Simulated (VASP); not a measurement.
The system is CaSiN.

```xyz
3
Lattice="3.8690 0.0000 0.0000 0.0000 3.8690 0.0000 0.0000 0.0000 3.8180" Properties=species:S:1:pos:R:3 pbc="T T T"
Ca    1.9345    1.9345    0.0000
Si    0.0000    0.0000    0.0000
N     1.9345    1.9345    1.9090
```

The cell was generated, and may not be a known phase.

```yaml
Program: VASP 6.6.1
Task: relaxation of cell and atoms
Functional: PBE
Potentials_or_basis: VASP PAW PBE potentials, release 64 (Ca_sv, Si, N)
Cutoff: 600 eV
k_mesh: 4 × 4 × 4
Occupations: gaussian, width 0.1 eV
Spin: no spin polarisation
```

At the start: pressure 20.8 GPa; volume 19.05 Å³/atom.

Problem. How do energy, volume and symmetry change on relaxing?

Solution. Over 8 steps the energy falls by 386.7 meV/atom and the volume is 26.44 Å³/atom (+38.8 %); space group P4/mmm (No. 123, to 0.1 Å) before and after.

Step by step:
```
step  energy change (eV)  largest force (eV/Å)  pressure (GPa)  volume (Å³)
   1              0.0000                0.0000           20.81        57.15
   2             -0.9436                0.0000           -1.08        79.76
   3             -1.0200                0.0000            2.21        72.54
   4             -1.1424                0.0000            0.30        77.19
   5             -1.1590                0.0000           -0.40        80.19
   6             -1.1592                0.0000           -0.34        79.85
   7             -1.1600                0.0000            0.10        79.11
   8             -1.1602                0.0000           -0.03        79.32
```

Final structure:
```yaml
crystal:
  lattice:
    - [4.30295, 0.00000, 0.00000]
    - [0.00000, 4.30295, 0.00000]
    - [0.00000, 0.00000, 4.28417]
  atoms:
    - { symbol: Ca, position: [0.50000, 0.50000, 0.00000] }
    - { symbol: Si, position: [0.00000, 0.00000, 0.00000] }
    - { symbol: N, position: [0.50000, 0.50000, 0.50000] }
```

Caveat: the k points lie up to 0.37 Å⁻¹ apart in the final cell, too coarse for converged energies and pressures of a metal; the volume moved by over 15 % at a fixed basis, so the end points are rough; an odd number of electrons without spin polarisation forces a metal; a magnetic or distorted state may lie lower.

The PBE cell relaxation behind this (3 atoms in its input) took 92 s of wall time on one MPI rank of Intel Xeon 8481C. The command was `mpirun -np 1 vasp_std > vasp.out`. The host was shared with other jobs, which can slow a run.
